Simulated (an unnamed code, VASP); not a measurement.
**Li2SiN3: VASP beside the unnamed code**

```
Li Si N
1.0
     4.99628    0.00000    0.00000
    -2.49814    4.32691    0.00000
     0.00000    0.00000    5.23034
Li Si N
4 2 6
Cartesian
  2.4981 1.4423 5.2943
  0.0000 2.8846 -0.0640
  0.0000 2.8846 2.6791
  2.4981 1.4423 2.5512
  0.0000 0.0000 0.0000
  0.0000 0.0000 2.6152
  0.0000 1.3300 3.9228
  1.3463 3.6619 3.9228
  -1.3463 3.6619 3.9228
  2.4981 2.9969 1.3076
  1.1518 0.6650 1.3076
  3.8445 0.6650 1.3076
```

Change from the starting cell: species swapped into the Nb2Co3Ge type (P6_3/mmc, No. 194).

Alike in both runs: functional PBE; k mesh 6 × 6 × 4; occupations gaussian, width 0.1 eV; no spin polarisation.

The unnamed code relaxed the structure, and its values are those at the end. VASP's run is a single point on that final structure, the one shown.

|  | VASP | unnamed code |
| --- | --- | --- |
| version | VASP 6.6.1 | unnamed code |
| potentials or method | VASP PAW PBE potentials, release 64 (Li_sv, Si, N) | scalar-relativistic, plane waves, PAW |
| plane-wave cutoff (eV) | 520 | 420 |
| valence electrons in the cell | 50 | 50 |

The unnamed code gave:

```
gap on the k mesh at the Fermi level (eV) : none
rms of the force components (eV/Å)        : 0.004
```

What did VASP give for the same quantities?

gap on the k mesh at the Fermi level (eV): none; rms of the force components (eV/Å): 0.008.

A gap of «none» marks a metal or a gap that the smearing closes. The functional is the same, so the differences come from potentials, cutoffs and numerics.

Noted on VASP's run: the cutoff is under 1.25 times that of the potentials, so the pressure is a little rough.

Run times:

- unnamed code: 214 s of wall time on 1 thread of an Intel Xeon at 2.5 GHz (Skylake/Cascade Lake), started by `dft run input.yaml --threads 1 --pin off --max-ram 2560MiB --backend cpu --events-out ev --progress --plain --runs-dir out`.

Each run was timed once on a host shared with other jobs, which can slow it. The unnamed code's time covers its whole relaxation, of 14 steps. The unnamed code was a development build. These times show the scale of the cost.
